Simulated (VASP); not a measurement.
Set up this calculation in VASP 6.6.1, as the native input.

```yaml
Task: single point
Functional: BLYP
Potentials_or_basis: VASP PAW PBE potentials, release 64 (Na_pv)
Cutoff: 520 eV
k_mesh: 7 × 7 × 10
Occupations: fermi-dirac, width 0.1 eV
Spin: no spin polarisation
Dipole_correction: no
Further_INCAR_settings: ALGO = Normal; EDIFF = 1e-07; NBANDS = 18
```

The structure of Na lies in POSCAR:

```
Na
1.0
    6.1928137835      0.0000000000      0.0000000000
   -3.0964068917      5.3631340574      0.0000000000
    0.0000000000      0.0000000000      3.6794212822
Na
3
Direct
    1.0000000000      0.0000000000      0.0000000000
    0.3333333333      0.6666666667      0.5000000000
    0.6666666667      0.3333333333      0.5000000000
```

This isn't the form of Na at room conditions, which is bcc.

One way to write it, as run:

INCAR

```
  PREC = Accurate
  ENCUT = 520
  EDIFF = 1E-7
  ISMEAR = -1
  SIGMA = 0.1
  LREAL = False
  LASPH = True
  NELM = 80
  ALGO = Normal
  ISIF = 2
  LWAVE = False
  LCHARG = False
  GGA = B5
  ALDAX = 1.0
  AGGAX = 1.0
  AGGAC = 1.0
  ALDAC = 0.0
  NBANDS = 18
```

KPOINTS

```
regular mesh
0
Gamma
  7 7 10
```

Potentials or basis: VASP PAW PBE potentials, release 64 (Na_pv).

Command:

```sh
$ cat potpaw_PBE.64/Na_pv/POTCAR > POTCAR
$ mpirun -np 1 vasp_std > vasp.out
```

Results of the run:

| Property | Result |
| --- | --- |
| Pressure | -0.5 GPa |
| Band gap on the k mesh | zero (an odd number of electrons rules out a gap without spin polarisation) |

Caveat: the PAW data sets were made with another functional, which shifts forces and pressure a little.

Wall time 49 s on 1 thread of Intel Xeon 8481C (shared host), peak memory 0.26 GiB.
